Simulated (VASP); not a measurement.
Set up this calculation in VASP 6.6.1, as the native input.

```yaml
Task: single point
Functional: PBE
Potentials_or_basis: VASP PAW PBE potentials, release 64 (Sc_sv, Ti_sv, O)
Cutoff: 600 eV
k_mesh: 3 × 3 × 3
Occupations: gaussian, width 0.2 eV
Spin: collinear spin
Starting_moments: "[0.0, 0.0, 0.0, 1.0, 1.0, 1.0, 1.0, 0.0] μB"
Dipole_correction: no
Further_INCAR_settings: ALGO = Normal; EDIFF = 1e-06; NBANDS = 58
```

The structure of Sc3Ti4O lies in POSCAR:

```
Sc3Ti4O
1.0
    6.9333816246      0.0000000000      0.0000000000
    0.0000000000      6.9333816246      0.0000000000
    0.0000000000      0.0000000000      6.9333816246
Sc Ti O
3 4 1
Direct
    0.0000000000      0.0000000000      0.5000000000
    0.0000000000      0.5000000000      0.0000000000
    0.5000000000      0.0000000000      0.0000000000
    0.1555701211      0.1555701211      0.1555701211
    0.1555701211      0.8444298789      0.8444298789
    0.8444298789      0.1555701211      0.8444298789
    0.8444298789      0.8444298789      0.1555701211
    0.0000000000      0.0000000000      0.0000000000
```

The cell was generated, and may not be a known phase.

One way to write it, as run:

INCAR

```
  PREC = Accurate
  ENCUT = 600
  EDIFF = 1E-6
  ISMEAR = 0
  SIGMA = 0.2
  LREAL = False
  LASPH = True
  NELM = 200
  ALGO = Normal
  ISIF = 2
  LWAVE = False
  LCHARG = False
  ISPIN = 2
  MAGMOM = 0 0 0 1 1 1 1 0
  LORBIT = 11
  LMAXMIX = 4
  GGA = PE
  NBANDS = 58
  GGA_COMPAT = False
```

KPOINTS

```
regular mesh
0
Gamma
  3 3 3
```

Potentials or basis: VASP PAW PBE potentials, release 64 (Sc_sv, Ti_sv, O).

The run is started by

```sh
$ cat potpaw_PBE.64/Sc_sv/POTCAR potpaw_PBE.64/Ti_sv/POTCAR potpaw_PBE.64/O/POTCAR > POTCAR
$ mpirun -np 1 vasp_std > vasp.out
```

It gave:

```
Pressure                                              : 1.3 GPa
Largest force                                         : 0.436 eV/Å
Net moment                                            : 4.79 μB per cell
Site moments                                          : Sc +0.38; Ti +0.56; O -0.02 μB
Valence electrons inside the program's atomic spheres : Sc 9.45; Ti 10.35; O 5.17
```

Run time: 9 min on 1 thread of Oxide Virtual Turin-like Processor, on a shared host, peak memory 0.62 GiB.
